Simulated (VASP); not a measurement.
# Br2 in VASP: notebook

Br2 is run at these levels: PBE, PBE+D3(BJ), PBEsol, RPBE; tasks: single point, relaxation of the atoms.

Everything below comes from runs of VASP 6.6.1. Logs are shortened: lines on timing, memory, paths and dates and some standing lists are left out, and cuts for length are marked.

## Step 1: The cell of the first run

The cell holds a molecule in a box, 2 atoms: a = 12.472 Å, b = 12.972 Å, c = 13.472 Å, α = 90.00°, β = 90.00°, γ = 90.00°.

## Step 2: Single point, PBE

INCAR reads:

```
SYSTEM = Br
ALGO = Normal ; EDIFF = 1E-6
ENCUT = 400 ; GGA = PE
GGA_COMPAT = .False. ; ISIF = 2
ISMEAR = 0 ; LASPH = .True.
LCHARG = .False. ; LREAL = .False.
LWAVE = .False. ; NBANDS = 14
NELM = 120 ; NELMDL = -8
PREC = Accurate ; SIGMA = 0.005
```

KPOINTS reads:

```
k-points
0
Gamma
  1 1 1
  0 0 0
```

POSCAR reads:

```
Br
1.0
   12.4722938544      0.0000000000      0.0000000000
    0.0000000000     12.9722938544      0.0000000000
    0.0000000000      0.0000000000     13.4722938544
Br
2
Direct
    0.5119473900      0.4621396700      0.5738630600
    0.4976858400      0.5508134300      0.4261401900
```

Potentials or basis: VASP PAW PBE potentials, release 64 (Br).

Launch:

```bash
$ cat potpaw_PBE.64/Br/POTCAR > POTCAR
$ mpirun -np 1 vasp_gam > vasp.out
```

OUTCAR:

```text
SYSTEM = Br
   EDIFF = 1E-6
   ENCUT = 400
   GGA = PE
   ISIF = 2
   ISMEAR = 0
   LASPH = .True.
   LREAL = .False.
   NELM = 120
   NELMDL = -8
   PREC = Accurate

 ion  position               nearest neighbor table
   1  0.512  0.462  0.574-   2 2.31
   2  0.498  0.551  0.426-   1 2.31

  LATTYP: Found a simple orthorhombic cell.
 ALAT       =    12.4722938544
 B/A-ratio  =     1.0400888566
 C/A-ratio  =     1.0801777132

  Lattice vectors:

 A1 = (  12.4722938544,   0.0000000000,   0.0000000000)
 A2 = (   0.0000000000,  12.9722938544,   0.0000000000)
 A3 = (   0.0000000000,   0.0000000000,  13.4722938544)

Analysis of symmetry for initial positions (statically):
=====================================================================
 Subroutine PRICEL returns:
 Original cell was already a primitive cell.

 Routine SETGRP: Setting up the symmetry group for a
 simple orthorhombic supercell.

 Subroutine GETGRP returns: Found  2 space group operations
 (whereof  1 operations were pure point group operations)
 out of a pool of  8 trial point group operations.

The static configuration has the point symmetry C_1 .
 The point group associated with its full space group is S_2 .

Analysis of symmetry for dynamics (positions and initial velocities):
=====================================================================
 Subroutine PRICEL returns:
 Original cell was already a primitive cell.

 Routine SETGRP: Setting up the symmetry group for a
 simple orthorhombic supercell.

 Subroutine GETGRP returns: Found  2 space group operations
 (whereof  1 operations were pure point group operations)
 out of a pool of  8 trial point group operations.

The dynamic configuration has the point symmetry C_1 .
 The point group associated with its full space group is S_2 .

 Subroutine INISYM returns: Found  2 space group operations
 (whereof  1 operations are pure point group operations),
 and found     1 'primitive' translations

----------------------------------------------------------------------------------------

                                     Primitive cell

  volume of cell :    2179.7398

  direct lattice vectors                    reciprocal lattice vectors
    12.472293854  0.000000000  0.000000000     0.080177713  0.000000000  0.000000000
     0.000000000 12.972293854  0.000000000     0.000000000  0.077087369  0.000000000
     0.000000000  0.000000000 13.472293854     0.000000000  0.000000000  0.074226409

  length of vectors
    12.472293854 12.972293854 13.472293854     0.080177713  0.077087369  0.074226409

  position of ions in fractional coordinates (direct lattice)
     0.511947390  0.462139670  0.573863060
     0.497685840  0.550813430  0.426140190

  ion indices of the primitive-cell ions
   primitive index   ion index
                 1           1
                 2           2

----------------------------------------------------------------------------------------

 KPOINTS: k-points

Automatic generation of k-mesh.
 Grid dimensions read from file:
 generate k-points for:    1    1    1

 Generating k-lattice:

  Cartesian coordinates                     Fractional coordinates (reciprocal lattice)
     0.080177713  0.000000000  0.000000000     1.000000000  0.000000000  0.000000000
     0.000000000  0.077087369  0.000000000     0.000000000  1.000000000  0.000000000
     0.000000000  0.000000000  0.074226409     0.000000000  0.000000000  1.000000000

  Length of vectors
     0.080177713  0.077087369  0.074226409

  Shift w.r.t. Gamma in fractional coordinates (k-lattice)
     0.000000000  0.000000000  0.000000000

 Subroutine IBZKPT returns following result:
 ===========================================

 Found      1 irreducible k-points:

 Following reciprocal coordinates:
            Coordinates               Weight
  0.000000  0.000000  0.000000      1.000000
   k-points           NKPTS =      1   k-points in BZ     NKDIM =      1   number of bands    NBANDS=     14
   number of dos      NEDOS =    301   number of ions     NIONS =      2
   total plane-waves  NPLWV = 680400
   dimension x,y,z NGX =    84 NGY =   90 NGZ =   90
   dimension x,y,z NGXF=   168 NGYF=  180 NGZF=  180
   ions per type =               2
   NGX,Y,Z   is equivalent  to a cutoff of  11.20, 11.53, 11.11 a.u.
   NGXF,Y,Z  is equivalent  to a cutoff of  22.39, 23.07, 22.21 a.u.
 SYSTEM =  Br
   PREC   = accura    normal or accurate (medium, high low for compatibility)
   ISTART =      0    job   : 0-new  1-cont  2-samecut
   ICHARG =      2    charge: 1-file 2-atom 10-const
   ISPIN  =      1    spin polarized calculation?
   LNONCOLLINEAR =      F non collinear calculations
   LSORBIT =      F    spin-orbit coupling
   LASPH  =      T    aspherical Exc in radial PAW
   ENCUT  =  400.0 eV  29.40 Ry    5.42 a.u.  20.34 21.15 21.97*2*pi/ulx,y,z
   NELM   =    120;   NELMIN=  2; NELMDL= -8     # of ELM steps
   EDIFF  = 0.1E-05   stopping-criterion for ELM
   LREAL  =      F    real-space projection
   EDIFFG = 0.1E-04   stopping-criterion for IOM
   NSW    =      0    number of steps for IOM
   IBRION =     -1    ionic relax: 0-MD 1-quasi-New 2-CG
   NFREE  =      0    steps in history (QN), initial steepest desc. (CG)
   ISIF   =      2    stress and relaxation
   ISYM   =      2    0-nonsym 1-usesym 2-fastsym
   POTIM  = 0.5000    time-step for ionic-motion
   TEBEG  =    0.0;   TEEND  =   0.0 temperature during run
   PSTRESS=    0.0 pullay stress
   NELECT =      14.0000    total number of electrons
   NUPDOWN=      -1.0000    fix difference up-down
   EMIN   =  10.00;   EMAX   =-10.00  energy-range for DOS
   EFERMI =   0.00;   METHOD = LEGACY
   ISMEAR =     0;   SIGMA  =   0.01  broadening in eV -4-tet -1-fermi 0-gaus
   EFERMI_NEDOS =   21; number of points for ismear=-14 and -15
   IALGO  =     38    algorithm
   IMIX   =      4    mixing-type and parameters
     AMIX     =   0.40;   BMIX     =  1.00
     AMIX_MAG =   1.60;   BMIX_MAG =  1.00
  volume/ion in A,a.u.               =    1089.87      7354.81
  Fermi-wavevector in a.u.,A,eV,Ry     =   0.304310  0.575062  1.259960  0.092604
  Thomas-Fermi vector in A             =   1.176283
   LORBIT       =      0    0 simple, 1 ext, 2 COOP (PROOUT), +10 PAW based schemes
   GGA     = PE    functional components
   LHFCALC =     F    Hartree Fock is set to
   AEXX    =    0.0000 exact exchange contribution
   IVDW    =     0    specifies the selected vdW correction
   LEPSILON=     F    determine dielectric tensor
   LRPA    =     F    only Hartree local field effects (RPA)
 non-spin polarized calculation
 Gauss-broadening in eV      SIGMA  =   0.01
  energy-cutoff  :      400.00
  volume of cell :     2179.74
 maximum number of plane-waves:     19819
 NGX is ok and might be reduce to    84

 number of electron      13.9999998 magnetization

 Free energy of the ion-electron system (eV)
  ---------------------------------------------------
  ext. energy  EPLUGINS =         0.00000000
  ---------------------------------------------------
  free energy    TOTEN  =        -3.02237271 eV

  energy without entropy =       -3.02237271  energy(sigma->0) =       -3.02237271

 E-fermi :  -6.5805     XC(G=0):  -0.5430

 val. band max:       -6.6494458444   @ k =   0.0000   0.0000   0.0000
 cond. band min:      -4.4378691837   @ k =   0.0000   0.0000   0.0000
 fundamental gap:      2.2115766607
 Fermi energy:        -6.5804999407

 k-point     1 :       0.0000    0.0000    0.0000
  band No.  band energies     occupation
      1     -21.7925      2.00000
      2     -18.9977      2.00000
      3     -10.6499      2.00000
      4      -8.6443      2.00000
      5      -8.6440      2.00000
      6      -6.6498      2.00000
      7      -6.6494      2.00000
      8      -4.4379      0.00000
      9      -0.4242      0.00000
     10       0.5262      0.00000
     11       0.5548      0.00000
     12       0.7053      0.00000
     13       0.7346      0.00000
     14       0.8024      0.00000

------------------------ aborting loop because EDIFF is reached ----------------------------------------

  FORCE on cell =-STRESS in cart. coord.  units (eV):
  Direction    XX          YY          ZZ          XY          YZ          ZX
  --------------------------------------------------------------------------------------
  -------------------------------------------------------------------------------------
  Total       -0.0219992     -0.0143250      0.0001675     -0.0013313     -0.0139280      0.0021237
  in kB       -0.0161701     -0.0105294      0.0001232     -0.0009785     -0.0102375      0.0015610
  external PRESSURE =      -0.0088588 kB  Pullay stress =       0.0000000 kB

 VOLUME and BASIS-vectors are now :
 -----------------------------------------------------------------------------
  energy-cutoff  :      400.00
  volume of cell :     2179.74
      direct lattice vectors                 reciprocal lattice vectors
    12.472293854  0.000000000  0.000000000     0.080177713  0.000000000  0.000000000
     0.000000000 12.972293854  0.000000000     0.000000000  0.077087369  0.000000000
     0.000000000  0.000000000 13.472293854     0.000000000  0.000000000  0.074226409

 POSITION                                       TOTAL-FORCE (eV/Angst)
 -----------------------------------------------------------------------------------
      6.38516      5.99501      7.73125         0.000989     -0.007526      0.011969
      6.20728      7.14531      5.74109        -0.000989      0.007526     -0.011969
 -----------------------------------------------------------------------------------
    total drift:                               -0.000020     -0.000051      0.000003

  FREE ENERGIE OF THE ION-ELECTRON SYSTEM (eV)
  ---------------------------------------------------
  free  energy   TOTEN  =        -3.0223727067 eV

  energy  without entropy=       -3.0223727067  energy(sigma->0) =       -3.02237271
```

Wall time 4.1 min (1 thread of Intel Xeon (Emerald Rapids), shared host); peak memory 1 GiB.

What came out:

```
Free energy                     : -3.0224 eV
Largest force                   : 0.014 eV/Å
Gap between the frontier levels : 2.21 eV
```

Forces in eV/Å, atoms in the order of the input:
```
Br   0.001 -0.008  0.012
Br  -0.001  0.008 -0.012
```

## Step 3: Relaxation of the atoms, PBE+D3(BJ)

INCAR reads:

```
ALGO = Normal
EDIFF = 1E-7
EDIFFG = -0.03
ENCUT = 450
GGA = PE
GGA_COMPAT = F
IBRION = 2
ISIF = 2
ISMEAR = 0
IVDW = 12
LASPH = T
LCHARG = F
LREAL = F
LWAVE = F
NELM = 120
NELMDL = -8
NELMIN = 4
NSW = 100
PREC = Accurate
SIGMA = 0.005
```

KPOINTS reads:

```
k-points
0
Gamma
  1 1 1
```

POSCAR reads:

```
Br
1.0
   12.4722938544      0.0000000000      0.0000000000
    0.0000000000     12.9722938544      0.0000000000
    0.0000000000      0.0000000000     13.4722938544
Br
2
Direct
    0.5120934300      0.4612313400      0.5753775900
    0.4975398000      0.5517217600      0.4246256600
```

Potentials or basis: VASP PAW PBE potentials, release 64 (Br).

Launch:

```bash
$ cat potpaw_PBE.64/Br/POTCAR > POTCAR
$ mpirun -np 1 vasp_gam > vasp.out
```

OUTCAR:

```text
EDIFF = 1E-7
   EDIFFG = -0.03
   ENCUT = 450
   GGA = PE
   IBRION = 2
   ISIF = 2
   ISMEAR = 0
   IVDW = 12
   LASPH = T
   LREAL = F
   NELM = 120
   NELMDL = -8
   NELMIN = 4
   NSW = 100
   PREC = Accurate
 IVDW          = 12

 ion  position               nearest neighbor table
   1  0.512  0.461  0.575-   2 2.35
   2  0.498  0.552  0.425-   1 2.35

  LATTYP: Found a simple orthorhombic cell.
 ALAT       =    12.4722938544
 B/A-ratio  =     1.0400888566
 C/A-ratio  =     1.0801777132

  Lattice vectors:

 A1 = (  12.4722938544,   0.0000000000,   0.0000000000)
 A2 = (   0.0000000000,  12.9722938544,   0.0000000000)
 A3 = (   0.0000000000,   0.0000000000,  13.4722938544)

Analysis of symmetry for initial positions (statically):
=====================================================================
 Subroutine PRICEL returns:
 Original cell was already a primitive cell.
[... 149 lines left out ...]

  energy without entropy =       -3.00798517  energy(sigma->0) =       -3.00798517

------------------------ aborting loop because EDIFF is reached ----------------------------------------

 Edisp (eV)   -0.03515

 E8    (eV) :    -0.0157
[... 71 lines left out ...]
--------------------------------------- Ionic step        3  -------------------------------------------

 number of electron      13.9999998 magnetization

 Free energy of the ion-electron system (eV)
  ---------------------------------------------------
  ext. energy  EPLUGINS =         0.00000000
  ---------------------------------------------------
  free energy    TOTEN  =        -3.02255428 eV

  energy without entropy =       -3.02255428  energy(sigma->0) =       -3.02255428

 E-fermi :  -6.5832     XC(G=0):  -0.5430

 val. band max:       -6.6508770140   @ k =   0.0000   0.0000   0.0000
 cond. band min:      -4.4424607894   @ k =   0.0000   0.0000   0.0000
 fundamental gap:      2.2084162245
 Fermi energy:        -6.5832390489

 k-point     1 :       0.0000    0.0000    0.0000
  band No.  band energies     occupation
      1     -21.7891      2.00000
      2     -18.9991      2.00000
      3     -10.6488      2.00000
      4      -8.6430      2.00000
      5      -8.6427      2.00000
      6      -6.6512      2.00000
      7      -6.6509      2.00000
      8      -4.4425      0.00000
      9      -0.4240      0.00000
     10       0.5199      0.00000
     11       0.5533      0.00000
[... 31 lines left out ...]
  FREE ENERGIE OF THE ION-ELECTRON SYSTEM (eV)
  ---------------------------------------------------
  free  energy   TOTEN  =        -3.0577960549 eV

  energy  without entropy=       -3.0577960549  energy(sigma->0) =       -3.05779605

 reached required accuracy - stopping structural energy minimisation
```

Wall time 5.6 min (1 thread of Intel Xeon (Emerald Rapids), shared host); peak memory 1.3 GiB.

Results:

- Free energy: -3.0578 eV
- Energy gained by relaxing: 7.3 meV/atom
- Ionic steps: 3
- Gap between the frontier levels: 2.21 eV
- Dispersion energy per atom: -0.018 eV

Step by step:
| step | energy change (eV) | largest force (eV/Å) | pressure (GPa) |
| --- | --- | --- | --- |
| 1 | 0.0000 | 0.6084 | -0.04 |
| 2 | -0.0136 | 0.1819 | 0.01 |
| 3 | -0.0147 | 0.0004 | 0.00 |

Final structure:
```yaml
crystal:
  lattice:
    - [12.47229, 0.00000, 0.00000]
    - [0.00000, 12.97229, 0.00000]
    - [0.00000, 0.00000, 13.47229]
  atoms:
    - { symbol: Br, position: [0.51195, 0.46212, 0.57389] }
    - { symbol: Br, position: [0.49768, 0.55083, 0.42612] }
```

## Step 4: Single point, PBEsol

INCAR reads:

```
SYSTEM = Br
PREC     = Accurate       ! precision mode
ENCUT    = 400            ! plane-wave cutoff, eV
EDIFF    = 1E-6           ! SCF threshold, eV
ISMEAR   = 0              ! smearing method
SIGMA    = 0.005          ! smearing width, eV
LREAL    = .False.        ! projectors in reciprocal space
LASPH    = .True.         ! aspherical terms in the spheres
NELM     = 120            ! most SCF steps
ALGO     = Normal         ! electronic algorithm
ISIF     = 2              ! what is computed and relaxed
LWAVE    = .False.        ! write WAVECAR
LCHARG   = .False.        ! write CHGCAR
GGA      = PS             ! functional
NBANDS   = 14             ! bands
GGA_COMPAT= .False.      
NELMDL   = -8
```

KPOINTS reads:

```
regular mesh
0
Gamma
  1 1 1
  0 0 0
```

POSCAR reads:

```
Br
1.0
   12.4722938544      0.0000000000      0.0000000000
    0.0000000000     12.9722938544      0.0000000000
    0.0000000000      0.0000000000     13.4722938544
Br
2
Direct
    0.5119473900      0.4621396700      0.5738630600
    0.4976858400      0.5508134300      0.4261401900
```

Launch:

```bash
$ cat potpaw_PBE.64/Br/POTCAR > POTCAR
$ mpirun -np 1 vasp_gam > vasp.out
```

Wall time 2 min (1 thread of Intel Xeon (Emerald Rapids), shared host); peak memory 1 GiB.

It converged, with:

| Quantity | Value |
| --- | --- |
| Free energy | -3.2472 eV |
| Largest force | 0.286 eV/Å |
| Gap between the frontier levels | 2.18 eV |

Forces in eV/Å, atoms in the order of the input:
```
Br  -0.022  0.142 -0.248
Br   0.022 -0.142  0.248
```

Levels at points of the mesh, in eV from the valence-band top:
```
           k point  band 3  band 4  band 5  band 6  band 7  band 8  band 9  band 10  band 11  band 12
(0.00, 0.00, 0.00)   -4.04   -2.01   -2.01    0.00    0.00    2.18    6.28     7.20     7.25     7.39
```

Caveat: the PAW data sets were made with another functional, which shifts forces and pressure a little.

## Step 5: Single point, RPBE

INCAR reads:

```
SYSTEM = Br
ALGO     = Normal         ! electronic algorithm
EDIFF    = 1E-6           ! SCF threshold, eV
ENCUT    = 400            ! plane-wave cutoff, eV
GGA      = RP             ! functional
GGA_COMPAT= .FALSE.      
ISIF     = 2              ! what is computed and relaxed
ISMEAR   = 0              ! smearing method
LASPH    = .TRUE.         ! aspherical terms in the spheres
LCHARG   = .TRUE.         ! write CHGCAR
LELF     = .TRUE.         ! ELF
LREAL    = .FALSE.        ! projectors in reciprocal space
LVHAR    = .TRUE.       
LWAVE    = .FALSE.        ! write WAVECAR
NBANDS   = 14             ! bands
NELM     = 120            ! most SCF steps
NELMDL   = -8           
PREC     = Accurate       ! precision mode
SIGMA    = 0.005          ! smearing width, eV
```

KPOINTS reads:

```
k-points
0
G
  1 1 1
  0 0 0
```

POSCAR is that of step 4.

Launch:

```bash
$ cat potpaw_PBE.64/Br/POTCAR > POTCAR
$ mpirun -np 1 vasp_gam > vasp.out
```

It took 2.6 min on 1 thread of AMD EPYC (Zen 3), shared host; peak memory 1 GiB.

The run converged. Its results:

- Free energy: -2.8491 eV
- Largest force: 0.174 eV/Å
- Gap between the frontier levels: 2.25 eV

Forces in eV/Å, atoms in the order of the input:
```
Br   0.013 -0.087  0.150
Br  -0.013  0.087 -0.150
```

Levels at points of the mesh, in eV from the valence-band top:
```tsv
k point	band 4	band 5	band 6	band 7	band 8	band 9	band 10	band 11
(0.00, 0.00, 0.00)	-1.98	-1.98	0.00	0.00	2.25	6.13	7.11	7.13
```

Caveat: the PAW data sets were made with another functional, which shifts forces and pressure a little.

## Step 6: Summary

| task | level | cell | cutoff (eV) | gap on the mesh (eV) | largest force (eV/Å) |
| --- | --- | --- | --- | --- | --- |
| single point | PBE | as given, atomic positions A | 400 | 2.21 | 0.01 |
| relaxation of the atoms | PBE+D3(BJ) | atoms relaxed, atomic positions B | 450 | 2.21 | - |
| single point | PBEsol | as given, atomic positions A | 400 | 2.18 | 0.29 |
| single point | RPBE | as given, atomic positions A | 400 | 2.25 | 0.17 |

Alike in all rows: potentials or basis VASP PAW PBE potentials, release 64 (Br); no spin polarisation; k mesh 1 × 1 × 1; smearing gaussian 0.005 eV.

On the cell as given the gap runs from 2.18 eV (PBEsol) to 2.25 eV (RPBE).

Caveats: the PAW data sets were made with another functional, which shifts forces and pressure a little (at least some runs).

Absolute energies hang on the potentials; compare differences alone.
